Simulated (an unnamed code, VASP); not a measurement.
Two plane-wave programs on Si8N

INCAR

```
PREC     = Accurate       # precision mode
ENCUT    = 520            # plane-wave cutoff, eV
EDIFF    = 1E-6           # SCF threshold, eV
ISMEAR   = 0              # smearing method
SIGMA    = 0.15           # smearing width, eV
LREAL    = F              # projectors in reciprocal space
LASPH    = T              # aspherical terms in the spheres
NELM     = 120            # most SCF steps
ALGO     = Normal         # electronic algorithm
ISIF     = 2              # what is computed and relaxed
LWAVE    = F              # write WAVECAR
LCHARG   = T              # write CHGCAR
GGA      = PE             # functional
LELF     = T              # ELF
LVHAR    = T            
NBANDS   = 28             # bands
GGA_COMPAT= F
```

Contents of KPOINTS:

```
Automatic mesh
0
Gamma
  6 6 6
```

POSCAR

```
Si8N
1.0
    4.7218258405      2.7261474201      1.8874557466
   -4.7218258405      2.7261474201      1.8874557466
    0.0000000000     -5.4522948402      1.8874557466
Si N
8 1
Direct
    0.0198044603      0.7179030939      0.5216794332
    0.9801955397      0.2820969061      0.4783205668
    0.7140043589      0.7140043589      0.7140043589
    0.2820969061      0.4783205668      0.9801955397
    0.4783205668      0.9801955397      0.2820969061
    0.7179030939      0.5216794332      0.0198044603
    0.2859956411      0.2859956411      0.2859956411
    0.5216794332      0.0198044603      0.7179030939
    0.4679030939      0.1883460998     -0.5635288730
```

Input for the unnamed code:

```yaml
crystal:
  lattice:
    - [4.7218258405, 2.7261474201, 1.8874557466]
    - [-4.7218258405, 2.7261474201, 1.8874557466]
    - [0.0, -5.4522948402, 1.8874557466]
  atoms:
    - { symbol: Si, position: [0.0198044603, 0.7179030939, 0.5216794332] }
    - { symbol: Si, position: [0.9801955397, 0.2820969061, 0.4783205668] }
    - { symbol: Si, position: [0.7140043589, 0.7140043589, 0.7140043589] }
    - { symbol: Si, position: [0.2820969061, 0.4783205668, 0.9801955397] }
    - { symbol: Si, position: [0.4783205668, 0.9801955397, 0.2820969061] }
    - { symbol: Si, position: [0.7179030939, 0.5216794332, 0.0198044603] }
    - { symbol: Si, position: [0.2859956411, 0.2859956411, 0.2859956411] }
    - { symbol: Si, position: [0.5216794332, 0.0198044603, 0.7179030939] }
    - { symbol: "N", position: [0.4679030939, 0.1883460998, -0.563528873] }
basis:
  ecutwfc: 420
kpoints:
  mp_grid: { grid: [6, 6, 6] }
hamiltonian:
  xc: pbe
  pseudopotentials: { kind: paw, paw: { folder: soft_1 } }
scf:
  occupations: { method: gaussian, width: 0.15 }
output:
  forces: true
  stress: true
  eigenvalues: true
  write_density: true
  write_potential: true
  elf: true
  volumetric_format: npy
```

Alike in both runs: task single point; functional PBE; k mesh 6 × 6 × 6; occupations gaussian, width 0.15 eV; no spin polarisation.

```csv
,VASP,unnamed code
version,VASP 6.6.1,unnamed code
potentials or method,"VASP PAW PBE potentials, release 64 (Si, N)","scalar-relativistic, plane waves, PAW"
plane-wave cutoff (eV),520,420
valence electrons in the cell,37,37
```

|  | VASP | unnamed code | unnamed code less VASP |
| --- | --- | --- | --- |
| gap on the k mesh at the Fermi level (eV) | none | none | - |
| rms of the force components (eV/Å) | 10.327 | 10.507 | +0.1809 |

Atom by atom the forces differ by 0.184 eV/Å (rms over components). A gap of «none» marks a metal or a gap that the smearing closes. With one functional, cell and mesh, what is left measures potentials, basis and numerics.

How long it took:

|  | unnamed code | VASP |
| --- | --- | --- |
| wall time | 17 s | not given |
| run on | 4 threads | 1 core |
| processor | Arm Neoverse V1 | virtual AMD Turin |
| launch command | `dft run input.yaml --threads 4 --pin off --max-ram 8192MiB --backend cpu --events-out ev --progress --plain --runs-dir out` | `mpirun -np 1 vasp_std > vasp.out` |

Each run was timed once on a host shared with other jobs, which can slow it. A time includes anything else that the run computed. The unnamed code was a development build. These times show the scale of the cost.
